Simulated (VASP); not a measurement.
**Tl2Br: single point with r2SCAN**

The system is Tl2Br.

```
Tl Br
1.0
     0.00000    4.61684    4.61684
     4.61684    0.00000    4.61684
     4.61684    4.61684    0.00000
Tl Br
4 2
Direct
  0.62500 0.62500 0.62500
  0.12500 0.62500 0.62500
  0.62500 0.62500 0.12500
  0.62500 0.12500 0.62500
  0.00000 0.00000 0.00000
  0.25000 0.25000 0.25000
```

* Program: VASP 6.6.1
* Task: single point
* Functional: r2SCAN
* Potentials or basis: VASP PAW PBE potentials, release 64 (Tl_d, Br)
* Cutoff: 520 eV
* k mesh: 8 × 8 × 8
* Occupations: gaussian, width 0.1 eV
* Spin: no spin polarisation

```yaml
Pressure: 0.0 GPa
Band_gap_on_the_k_mesh: zero (bands 33 and 34 overlap by 1.10 eV)
```

Levels at points of the mesh, in eV from the Fermi level:
```csv
k point,band 31,band 32,band 33,band 34,band 35,band 36
"(0.00, 0.00, 0.00)",-3.17,-3.17,-3.11,0.57,0.57,0.57
"(0.50, 0.00, 0.00)",-2.53,-2.53,-1.08,0.90,0.90,2.89
"(0.50, 0.50, 0.00)",-2.41,-2.41,-0.23,-0.23,2.92,2.92
```

It took 49 min on 1 thread of Intel Xeon 8259CL, on a shared host, peak memory 0.49 GiB.

Caveat: the PAW data sets were made with another functional, which shifts forces and pressure a little; spin-orbit coupling is left out, which moves the levels of the heavy elements.
